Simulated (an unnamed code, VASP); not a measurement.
## One calculation of Re, two programs

```
Re
1.0
     4.97060    0.00000    0.00000
     0.00000    4.97060    0.00000
     0.00000    0.00000    4.97060
Re
8
Direct
  0.00000 0.00000 0.00000
  0.50000 0.50000 0.50000
  0.25000 0.00000 0.50000
  0.75000 0.00000 0.50000
  0.50000 0.25000 0.00000
  0.50000 0.75000 0.00000
  0.00000 0.50000 0.25000
  0.00000 0.50000 0.75000
```

Alike in both runs: functional RPBE; k mesh 5 × 5 × 5; occupations fermi-dirac, width 0.1 eV; no spin polarisation.

The unnamed code relaxed the structure, and its values are those at the end. VASP's run is a single point on that final structure, the one shown.

|  | VASP | unnamed code |
| --- | --- | --- |
| version | VASP 6.6.1 | unnamed code |
| potentials or method | VASP PAW PBE potentials, release 64 (Re) | plane waves (420 eV) with PAW, scalar-relativistic |
| plane-wave cutoff (eV) | 520 | 420 |
| valence electrons in the cell | 56 | 120 |

VASP gave:

* pressure (GPa): -0.9

**Question.** What did the unnamed code give for the same quantities?

**Answer.** Pressure (GPa): 0.0.

VASP's potentials were made for PBE, not for RPBE. VASP's potentials hold 56 valence electrons a cell and the unnamed code's 120, so a difference there can come from the potentials and not from the codes.

Spin-orbit coupling is off throughout.

Run times:

|  | unnamed code | VASP |
| --- | --- | --- |
| wall time | 11 s | not given |
| run on | 4 threads | 1 core |
| processor | Intel Xeon Platinum 8259CL (Skylake/Cascade Lake) | Intel Xeon 6975P-C (Granite Rapids) |
| launch command | `dft run input.yaml --threads 4 --pin off --max-ram 8192MiB --backend cpu --events-out ev --progress --plain --runs-dir out` | `mpirun -np 1 vasp_std > vasp.out` |

Each run was timed once on a host shared with other jobs, which can slow it. The unnamed code's time covers its whole relaxation, of 5 steps. The unnamed code was a development build.
